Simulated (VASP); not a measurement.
A run of VASP 6.6.1 is set up as follows.

The input INCAR:

```
SYSTEM = FeO
PREC = Accurate
ENCUT = 520
EDIFF = 1E-8
ISMEAR = -1
SIGMA = 0.02
LREAL = .False.
LASPH = .True.
NELM = 200
ALGO = Normal
ISIF = 2
LWAVE = .False.
LCHARG = .False.
ISPIN = 2
MAGMOM = 4 0
LORBIT = 11
LMAXMIX = 4
LDAU = .True.
LDAUTYPE = 2
LDAUL = 2 -1
LDAUU = 4 0
LDAUJ = 0 0
LDAUPRINT = 1
GGA = PS
LEFG = .True.
NBANDS = 18
GGA_COMPAT = .False.
```

The input KPOINTS:

```
regular mesh
0
Gamma
  6 6 6
  0 0 0
```

File POSCAR:

```
FeO
1.0
    0.0000000000      2.1554000000      2.1554000000
    2.1554000000      0.0000000000      2.1554000000
    2.1554000000      2.1554000000      0.0000000000
Fe O
1 1
Direct
    0.0000000000      0.0000000000      0.0000000000
    0.5000000000      0.5000000000      0.5000000000
```

Potentials or basis: VASP PAW PBE potentials, release 64 (Fe, O).

Launch:

```bash
$ cat potpaw_PBE.64/Fe/POTCAR potpaw_PBE.64/O/POTCAR > POTCAR
$ mpirun -np 1 vasp_std > vasp.out
```

(1) Predict the pressure.

(2) What does it give for the net moment?

(3) Predict the band gap on the k mesh.

(4) Estimate the site moments.

Results:

(1) -8.2 GPa.

(2) 4.01 μB per cell.

(3) zero (filled and empty bands overlap).

(4) Fe +3.81; O +0.21 μB.

Caveat: the k points lie up to 0.42 Å⁻¹ apart, too coarse for converged energies and pressures of a metal; the PAW data sets were made with another functional, which shifts forces and pressure a little; a cell with one magnetic atom can't hold antiferromagnetic order, which such compounds often take.

Run time: the VASP run behind this (2 atoms in its input) took 27 s of wall time on one MPI rank of Intel Xeon 8481C. The host was shared, so the time is rough.
